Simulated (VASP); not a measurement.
# Rb (Fd-3m) in VASP: relaxation of cell and atoms with PBEsol

Aim: the relaxation of cell and atoms of Rb with PBEsol.

All numbers are computed with VASP 6.6.1; they aren't measurements. Logs are shortened: lines on timing, memory, paths and dates and some standing lists are left out, and cuts for length are marked.

### Step 1. The cell of the first run

Symmetry: Fd-3m, No. 227, cubic system. The conventional cell has a = 9.710 Å, b = 9.710 Å, c = 9.710 Å, α = 90.00°, β = 90.00°, γ = 90.00°. Rb (site symmetry -43m) has 4 Rb at 4.20 Å within 5.5 Å.

This isn't the form of Rb at room conditions, which is bcc.

### Step 2. Relaxation of cell and atoms, PBEsol

Contents of INCAR:

```
SYSTEM = Rb
PREC = Accurate
ENCUT = 500
EDIFF = 1E-7
ISMEAR = 1
SIGMA = 0.1
LREAL = .FALSE.
LASPH = .TRUE.
NELM = 120
ALGO = Normal
ISIF = 3
LWAVE = .FALSE.
LCHARG = .FALSE.
GGA = PS
IBRION = 2
NSW = 80
EDIFFG = -0.01
GGA_COMPAT = .FALSE.
NELMIN = 4
```

Contents of KPOINTS:

```
regular mesh
0
G
  4 4 4
  0 0 0
```

Contents of POSCAR:

```
Rb
1.0
    0.0000000000      4.8550000000      4.8550000000
    4.8550000000      0.0000000000      4.8550000000
    4.8550000000      4.8550000000      0.0000000000
Rb
2
Direct
    0.0000000000      0.0000000000      0.0000000000
    0.2500000000      0.2500000000      0.2500000000
```

Potentials or basis: VASP PAW PBE potentials, release 64 (Rb_sv).

Run with:

```sh
$ cat potpaw_PBE.64/Rb_sv/POTCAR > POTCAR
$ mpirun -np 1 vasp_std > vasp.out
```

OUTCAR:

```text
SYSTEM = Rb
   PREC = Accurate
   ENCUT = 500
   EDIFF = 1E-7
   ISMEAR = 1
   LREAL = .FALSE.
   LASPH = .TRUE.
   NELM = 120
   ISIF = 3
   GGA = PS
   IBRION = 2
   NSW = 80
   EDIFFG = -0.01
   NELMIN = 4

 ion  position               nearest neighbor table
   1  0.000  0.000  0.000-   2 4.20   2 4.20   2 4.20   2 4.20
   2  0.250  0.250  0.250-   1 4.20   1 4.20   1 4.20   1 4.20

  LATTYP: Found a face centered cubic cell.
 ALAT       =     9.7100000000

  Lattice vectors:

 A1 = (   0.0000000000,   4.8550000000,   4.8550000000)
 A2 = (   4.8550000000,   0.0000000000,   4.8550000000)
 A3 = (   4.8550000000,   4.8550000000,   0.0000000000)

Analysis of symmetry for initial positions (statically):
=====================================================================
 Subroutine PRICEL returns:
 Original cell was already a primitive cell.

 Routine SETGRP: Setting up the symmetry group for a
 face centered cubic supercell.

 Subroutine GETGRP returns: Found 48 space group operations
 (whereof 24 operations were pure point group operations)
 out of a pool of 48 trial point group operations.

The static configuration has the point symmetry T_d .
 The point group associated with its full space group is O_h .

Analysis of symmetry for dynamics (positions and initial velocities):
=====================================================================
 Subroutine PRICEL returns:
 Original cell was already a primitive cell.

 Routine SETGRP: Setting up the symmetry group for a
 face centered cubic supercell.

 Subroutine GETGRP returns: Found 48 space group operations
 (whereof 24 operations were pure point group operations)
 out of a pool of 48 trial point group operations.

The dynamic configuration has the point symmetry T_d .
 The point group associated with its full space group is O_h .

 Subroutine INISYM returns: Found 48 space group operations
 (whereof 24 operations are pure point group operations),
 and found     1 'primitive' translations

----------------------------------------------------------------------------------------

                                     Primitive cell

  volume of cell :     228.8747

  direct lattice vectors                    reciprocal lattice vectors
     0.000000000  4.855000000  4.855000000    -0.102986612  0.102986612  0.102986612
     4.855000000  0.000000000  4.855000000     0.102986612 -0.102986612  0.102986612
     4.855000000  4.855000000  0.000000000     0.102986612  0.102986612 -0.102986612

  length of vectors
     6.866006845  6.866006845  6.866006845     0.178378044  0.178378044  0.178378044

  position of ions in fractional coordinates (direct lattice)
     0.000000000  0.000000000  0.000000000
     0.250000000  0.250000000  0.250000000

  ion indices of the primitive-cell ions
   primitive index   ion index
                 1           1
                 2           2

----------------------------------------------------------------------------------------

 KPOINTS: regular mesh

Automatic generation of k-mesh.
 Grid dimensions read from file:
 generate k-points for:    4    4    4

 Generating k-lattice:

  Cartesian coordinates                     Fractional coordinates (reciprocal lattice)
    -0.025746653  0.025746653  0.025746653     0.250000000  0.000000000  0.000000000
     0.025746653 -0.025746653  0.025746653     0.000000000  0.250000000  0.000000000
     0.025746653  0.025746653 -0.025746653     0.000000000  0.000000000  0.250000000

  Length of vectors
     0.044594511  0.044594511  0.044594511

  Shift w.r.t. Gamma in fractional coordinates (k-lattice)
     0.000000000  0.000000000  0.000000000

 Subroutine IBZKPT returns following result:
 ===========================================

 Found      8 irreducible k-points:

 Following reciprocal coordinates:
            Coordinates               Weight
  0.000000  0.000000  0.000000      1.000000
  0.250000  0.000000  0.000000      8.000000
  0.500000  0.000000  0.000000      4.000000
  0.250000  0.250000  0.000000      6.000000
  0.500000  0.250000  0.000000     24.000000
 -0.250000  0.250000  0.000000     12.000000
  0.500000  0.500000  0.000000      3.000000
 -0.250000  0.500000  0.250000      6.000000
   k-points           NKPTS =      8   k-points in BZ     NKDIM =      8   number of bands    NBANDS=     13
   number of dos      NEDOS =    301   number of ions     NIONS =      2
   total plane-waves  NPLWV = 125000
   dimension x,y,z NGX =    50 NGY =   50 NGZ =   50
   dimension x,y,z NGXF=   100 NGYF=  100 NGZF=  100
   ions per type =               2
   NGX,Y,Z   is equivalent  to a cutoff of  12.11, 12.11, 12.11 a.u.
   NGXF,Y,Z  is equivalent  to a cutoff of  24.21, 24.21, 24.21 a.u.
 SYSTEM =  Rb
   PREC   = accura    normal or accurate (medium, high low for compatibility)
   ISTART =      0    job   : 0-new  1-cont  2-samecut
   ICHARG =      2    charge: 1-file 2-atom 10-const
   ISPIN  =      1    spin polarized calculation?
   LNONCOLLINEAR =      F non collinear calculations
   LSORBIT =      F    spin-orbit coupling
   LASPH  =      T    aspherical Exc in radial PAW
   ENCUT  =  500.0 eV  36.75 Ry    6.06 a.u.  12.52 12.52 12.52*2*pi/ulx,y,z
   NELM   =    120;   NELMIN=  4; NELMDL= -5     # of ELM steps
   EDIFF  = 0.1E-06   stopping-criterion for ELM
   LREAL  =      F    real-space projection
   EDIFFG = -.1E-01   stopping-criterion for IOM
   NSW    =     80    number of steps for IOM
   IBRION =      2    ionic relax: 0-MD 1-quasi-New 2-CG
   NFREE  =      1    steps in history (QN), initial steepest desc. (CG)
   ISIF   =      3    stress and relaxation
   ISYM   =      2    0-nonsym 1-usesym 2-fastsym
   POTIM  = 0.5000    time-step for ionic-motion
   TEBEG  =    0.0;   TEEND  =   0.0 temperature during run
   PSTRESS=    0.0 pullay stress
   NELECT =      18.0000    total number of electrons
   NUPDOWN=      -1.0000    fix difference up-down
   EMIN   =  10.00;   EMAX   =-10.00  energy-range for DOS
   EFERMI =   0.00;   METHOD = LEGACY
   ISMEAR =     1;   SIGMA  =   0.10  broadening in eV -4-tet -1-fermi 0-gaus
   EFERMI_NEDOS =   21; number of points for ismear=-14 and -15
   IALGO  =     38    algorithm
   IMIX   =      4    mixing-type and parameters
     AMIX     =   0.40;   BMIX     =  1.00
     AMIX_MAG =   1.60;   BMIX_MAG =  1.00
  volume/ion in A,a.u.               =     114.44       772.26
  Fermi-wavevector in a.u.,A,eV,Ry     =   0.701401  1.325456  6.693570  0.491963
  Thomas-Fermi vector in A             =   1.785818
   LORBIT       =      0    0 simple, 1 ext, 2 COOP (PROOUT), +10 PAW based schemes
   GGA     = PS    functional components
   LHFCALC =     F    Hartree Fock is set to
   AEXX    =    0.0000 exact exchange contribution
   IVDW    =     0    specifies the selected vdW correction
   LEPSILON=     F    determine dielectric tensor
   LRPA    =     F    only Hartree local field effects (RPA)
 conjugate gradient relaxation of ions
 non-spin polarized calculation
 Methfessel and Paxton  Order N= 1 SIGMA  =   0.10
  energy-cutoff  :      500.00
  volume of cell :      228.87
 maximum number of plane-waves:      5836
   NGX = 25   NGY = 25   NGZ = 25

--------------------------------------- Ionic step        1  -------------------------------------------

 number of electron      18.0000001 magnetization

 Free energy of the ion-electron system (eV)
  ---------------------------------------------------
  ext. energy  EPLUGINS =         0.00000000
  ---------------------------------------------------
  free energy    TOTEN  =        -1.48497024 eV

  energy without entropy =       -1.48523465  energy(sigma->0) =       -1.48505837

------------------------ aborting loop because EDIFF is reached ----------------------------------------

  FORCE on cell =-STRESS in cart. coord.  units (eV):
  Direction    XX          YY          ZZ          XY          YZ          ZX
  --------------------------------------------------------------------------------------
  -------------------------------------------------------------------------------------
  Total        0.1688706      0.1688706      0.1688706      0.0000000      0.0000000     -0.0000000
  in kB        1.1821343      1.1821343      1.1821343      0.0000000      0.0000000     -0.0000000
  external PRESSURE =       1.1821343 kB  Pullay stress =       0.0000000 kB

 VOLUME and BASIS-vectors are now :
 -----------------------------------------------------------------------------
  energy-cutoff  :      500.00
  volume of cell :      228.87
      direct lattice vectors                 reciprocal lattice vectors
     0.000000000  4.855000000  4.855000000    -0.102986612  0.102986612  0.102986612
     4.855000000  0.000000000  4.855000000     0.102986612 -0.102986612  0.102986612
     4.855000000  4.855000000  0.000000000     0.102986612  0.102986612 -0.102986612

 POSITION                                       TOTAL-FORCE (eV/Angst)
 -----------------------------------------------------------------------------------
      0.00000      0.00000      0.00000         0.000000      0.000000      0.000000
      2.42750      2.42750      2.42750        -0.000000     -0.000000     -0.000000
 -----------------------------------------------------------------------------------
    total drift:                               -0.000000      0.000000      0.000000

  FREE ENERGIE OF THE ION-ELECTRON SYSTEM (eV)
  ---------------------------------------------------
  free  energy   TOTEN  =        -1.4849702366 eV
[... 89 lines left out ...]
 VOLUME and BASIS-vectors are now :
 -----------------------------------------------------------------------------
  energy-cutoff  :      500.00
  volume of cell :      258.00
      direct lattice vectors                 reciprocal lattice vectors
     0.000000000  5.052762694  5.052762694    -0.098955765  0.098955765  0.098955765
     5.052762694  0.000000000  5.052762694     0.098955765 -0.098955765  0.098955765
     5.052762694  5.052762694 -0.000000000     0.098955765  0.098955765 -0.098955765

 POSITION                                       TOTAL-FORCE (eV/Angst)
 -----------------------------------------------------------------------------------
      0.00000      0.00000      0.00000        -0.000000     -0.000000     -0.000000
      2.52638      2.52638      2.52638         0.000000      0.000000      0.000000
 -----------------------------------------------------------------------------------
    total drift:                               -0.000000      0.000000      0.000000

  FREE ENERGIE OF THE ION-ELECTRON SYSTEM (eV)
  ---------------------------------------------------
  free  energy   TOTEN  =        -1.4905627210 eV

  energy  without entropy=       -1.4928141548  energy(sigma->0) =       -1.49131320

--------------------------------------- Ionic step        5  -------------------------------------------

 number of electron      17.9999999 magnetization

 Free energy of the ion-electron system (eV)
  ---------------------------------------------------
  ext. energy  EPLUGINS =         0.00000000
  ---------------------------------------------------
  free energy    TOTEN  =        -1.49184399 eV

  energy without entropy =       -1.49392063  energy(sigma->0) =       -1.49253621

 E-fermi :  -0.5072     XC(G=0):  -4.7426

 val. band max:       -0.5582537992   @ k =   0.5000   0.5000   0.0000
 cond. band min:      -0.3694130634   @ k =  -0.2500   0.5000   0.2500
 fundamental gap:      0.1888407358
 Fermi energy:        -0.5071773230

 k-point     1 :       0.0000    0.0000    0.0000
  band No.  band energies     occupation
      1     -29.9155      2.00000
      2     -29.8952      2.00000
      3     -14.0489      2.00000
      4     -14.0489      2.00000
      5     -14.0489      2.00000
      6     -13.9405      2.00000
      7     -13.9405      2.00000
      8     -13.9405      2.00000
      9      -2.2262      2.00000
     10       1.5090      0.00000
     11       1.5090      0.00000
     12       1.5090      0.00000
     13       1.6518      0.00000

 k-point     2 :       0.2500    0.0000    0.0000
  band No.  band energies     occupation
      1     -29.9134      2.00000
      2     -29.8973      2.00000
      3     -14.0549      2.00000
      4     -14.0549      2.00000
      5     -14.0476      2.00000
      6     -13.9433      2.00000
      7     -13.9346      2.00000
      8     -13.9346      2.00000
      9      -1.9006      2.00000
     10       0.4682     -0.00000
     11       1.2980     -0.00000
     12       1.2980     -0.00000
     13       1.5731      0.00000
[... 107 lines left out ...]
 VOLUME and BASIS-vectors are now :
 -----------------------------------------------------------------------------
  energy-cutoff  :      500.00
  volume of cell :      249.19
      direct lattice vectors                 reciprocal lattice vectors
     0.000000000  4.994581588  4.994581588    -0.100108486  0.100108486  0.100108486
     4.994581588  0.000000000  4.994581588     0.100108486 -0.100108486  0.100108486
     4.994581588  4.994581588 -0.000000000     0.100108486  0.100108486 -0.100108486

 POSITION                                       TOTAL-FORCE (eV/Angst)
 -----------------------------------------------------------------------------------
      0.00000      0.00000      0.00000         0.000000      0.000000     -0.000000
      2.49729      2.49729      2.49729        -0.000000     -0.000000      0.000000
 -----------------------------------------------------------------------------------
    total drift:                               -0.000000      0.000000      0.000000

  FREE ENERGIE OF THE ION-ELECTRON SYSTEM (eV)
  ---------------------------------------------------
  free  energy   TOTEN  =        -1.4918439945 eV

  energy  without entropy=       -1.4939206338  energy(sigma->0) =       -1.49253621

 reached required accuracy - stopping structural energy minimisation
```

Wall time 3.1 min (1 thread of Intel Xeon (Emerald Rapids), shared host); peak memory 0.35 GiB.

What came out:

```yaml
Free_energy: -1.4918 eV
Relaxed_volume: 124.59 Å³/atom
Relaxed_cell: a = 7.063 Å, b = 7.063 Å, c = 7.063 Å, α = 60.00°, β = 60.00°, γ = 60.00°
Space_group_after_relaxing_to_0.1_Å: Fd-3m (No. 227)
Energy_gained_by_relaxing: 3.4 meV/atom
Ionic_steps: 5
Pressure_after_relaxing: 0.0 GPa
Band_gap_on_the_k_mesh: zero (bands 9 and 10 overlap by 0.26 eV)
```

Step by step:
| step | energy change (eV) | largest force (eV/Å) | pressure (GPa) | volume (Å³) |
| --- | --- | --- | --- | --- |
| 1 | 0.0000 | 0.0000 | 0.12 | 228.87 |
| 2 | -0.0019 | 0.0000 | 0.10 | 231.68 |
| 3 | -0.0057 | 0.0000 | 0.05 | 240.25 |
| 4 | -0.0056 | 0.0000 | -0.04 | 258.00 |
| 5 | -0.0069 | 0.0000 | 0.00 | 249.19 |

Final structure:
```
CELL_PARAMETERS angstrom
0.00000 4.99458 4.99458
4.99458 0.00000 4.99458
4.99458 4.99458 0.00000
ATOMIC_POSITIONS crystal
Rb 0.00000 0.00000 0.00000
Rb 0.25000 0.25000 0.25000
```

Levels at points of the mesh, in eV from the Fermi level:
```csv
k point,band 7,band 8,band 9,band 10,band 11,band 12
"(0.00, 0.00, 0.00)",-13.43,-13.43,-1.72,2.02,2.02,2.02
"(0.50, 0.00, 0.00)",-13.42,-13.42,-0.70,-0.13,1.69,1.69
"(0.50, 0.50, 0.00)",-13.41,-13.41,-0.05,-0.05,1.01,1.01
```

Caveat: the PAW data sets were made with another functional, which shifts forces and pressure a little.

The gap in the log of VASP goes by the Fermi energy; the results here count the filled bands.